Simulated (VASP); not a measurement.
A run of VASP 6.6.1 is set up as follows.

File INCAR:

```
PREC = Accurate
ENCUT = 400
EDIFF = 1E-6
ISMEAR = -1
SIGMA = 0.05
LREAL = F
LASPH = T
NELM = 120
ALGO = Normal
ISIF = 2
LWAVE = F
LCHARG = F
GGA = PE
NBANDS = 27
GGA_COMPAT = F
```

The input KPOINTS:

```
Automatic mesh
0
Gamma
  4 4 2
```

Contents of POSCAR:

```
TePt2Se2
1.0
    3.7646060000      0.0000000000      0.0000000000
   -1.8823030000      3.2602450000      0.0000000000
   -1.8823030000      1.0867480000      8.7408730000
Pt Se Te
2 2 1
Direct
    0.4009346630      0.6056962282      0.1946255254
    0.5978959370      0.3937937548      0.8040897059
    0.2185474812      0.7912706021      0.6355263370
    0.7798632316      0.2110063645      0.3640205046
    0.0002456744     -0.0050331933      0.0008414491
```

Potentials or basis: VASP PAW PBE potentials, release 64 (Pt, Se, Te).

Command:

```bash
$ cat potpaw_PBE.64/Pt/POTCAR potpaw_PBE.64/Se/POTCAR potpaw_PBE.64/Te/POTCAR > POTCAR
$ mpirun -np 1 vasp_std > vasp.out
```

(1) What does it give for the pressure?

(2) Predict the largest force.

(3) What does it give for the band gap on the k mesh?

## Answers

(1) -2.5 GPa.

(2) 1.302 eV/Å.

(3) zero (bands 19 and 20 overlap by 1.12 eV).

Caveat: the k points lie up to 0.49 Å⁻¹ apart, too coarse for converged energies and pressures of a metal; spin-orbit coupling is left out, which moves the levels of the heavy elements; forces of over 1 eV/Å act on the atoms, so gaps and moduli don't describe the material at rest.

Run time: the PBE single point behind this (5 atoms in its input) needed 45 s of wall time on one MPI rank of Intel Xeon 8481C. The host was shared with other jobs, which can slow a run.
